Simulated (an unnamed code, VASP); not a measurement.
## Pd in VASP and in the unnamed code

```xyz
1
Lattice="0.0000 1.9743 1.9743 1.9743 0.0000 1.9743 1.9743 1.9743 0.0000" Properties=species:S:1:pos:R:3 pbc="T T T"
Pd    0.0000    0.0000    0.0000
```

Alike in both runs: task single point; functional PBE; k mesh 18 × 18 × 18; occupations gaussian, width 0.05 eV; non-collinear spin, spin-orbit coupling.

|  | VASP | unnamed code |
| --- | --- | --- |
| version | VASP 6.6.1 | unnamed code |
| potentials or method | VASP PAW PBE potentials, release 64 (Pd) | plane waves, PAW |
| plane-wave cutoff (eV) | 500 | 420 |
| valence electrons in the cell | 10 | 18 |

The unnamed code gave:

* pressure (GPa): -0.7

Question: Estimate VASP's values.

Answer: Pressure (GPa): -1.0.

VASP's potentials hold 10 valence electrons a cell and the unnamed code's 18, so a difference there can come from the potentials and not from the codes.
